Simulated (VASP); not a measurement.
Runs of VASP 6.6.1 on Tc. The structure is that of space group P6_3/mmc (No. 194), or close to it. The cells are those of the table. 

```tsv
task	cell	gap on the mesh (eV)	pressure (GPa)
single point	a = 2.722, b = 2.722, c = 4.368 Å, angles 90.0, 90.0, 120.0°, 2 atoms	none	9.1
single point	a = 2.794, b = 2.794, c = 4.484 Å, angles 90.0, 90.0, 120.0°, 2 atoms	none	(a)
electric field gradients	a = 2.740, b = 2.740, c = 4.398 Å, angles 90.0, 90.0, 120.0°, 2 atoms	none	2.5
electric field gradients	a = 2.685, b = 2.685, c = 4.309 Å, angles 90.0, 90.0, 120.0°, 2 atoms	none	24.4
```

Alike in all rows: level PBE; potentials or basis VASP PAW PBE potentials, release 64 (Tc_pv); no spin polarisation; k mesh 17 × 17 × 9; cutoff (eV) 520; smearing fermi-dirac 0.08 eV.

Q: Estimate the missing entries.

A: (a) -13.5.

Caveats: the cell stands under pressure (at least some runs); the cell stands under tension (at least some runs).

A k mesh can miss the band edges, and the runs leave out spin-orbit coupling on Tc.

A gap of «none» marks levels without a gap at the run's occupations.

Run times: 4 timed runs behind this (inputs of 2 atoms) needed 22 to 30 s of wall time each, on one MPI rank of Intel Xeon 6975P-C (Granite Rapids). Launch command: `mpirun -np 1 vasp_std > vasp.out`. The hosts were shared, so the times are rough.
